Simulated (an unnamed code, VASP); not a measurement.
# One calculation of Nb2As, two programs

```
CELL_PARAMETERS angstrom
0.00000 3.05974 3.05974
3.05974 0.00000 3.05974
3.05974 3.05974 0.00000
ATOMIC_POSITIONS crystal
Nb 0.25000 0.25000 0.25000
Nb 0.75000 0.75000 0.75000
As 0.50000 0.50000 0.50000
```

Alike in both runs: functional PBE; k mesh 6 × 6 × 6; occupations gaussian, width 0.1 eV; no spin polarisation.

The unnamed code relaxed the structure, and its values are those at the end. VASP's run is a single point on that final structure, the one shown.

```csv
,VASP,unnamed code
version,VASP 6.6.1,unnamed code
potentials or method,"VASP PAW PBE potentials, release 64 (Nb_sv, As), cutoff 520 eV","scalar-relativistic, plane waves, PAW"
valence electrons in the cell,31,41
```

```csv
,VASP,unnamed code,unnamed code less VASP
gap on the k mesh at the Fermi level (eV),none,none,-
pressure (GPa),0.2,0.2,+0.01
```

A gap of «none» marks a metal or a gap that the smearing closes. The functional is the same, so the differences come from potentials, cutoffs and numerics. VASP's potentials hold 31 valence electrons a cell and the unnamed code's 41, so a difference there can come from the potentials and not from the codes.

Time and hardware:

|  | unnamed code | VASP |
| --- | --- | --- |
| wall time | 8.5 s | not given |
| run on | 1 thread | 1 core |
| processor | Arm Neoverse V2 | Intel Xeon Platinum 8259CL (Skylake/Cascade Lake) |
| launch command | `dft run input.yaml --threads 1 --pin off --max-ram 2048MiB --backend cpu --events-out ev --progress --plain --runs-dir out` | `mpirun -np 1 vasp_std > vasp.out` |

Each run was timed once on a shared host, so it is rough. The unnamed code's time covers its whole relaxation, of 5 steps. The unnamed code was a development build. These times show the scale of the cost.
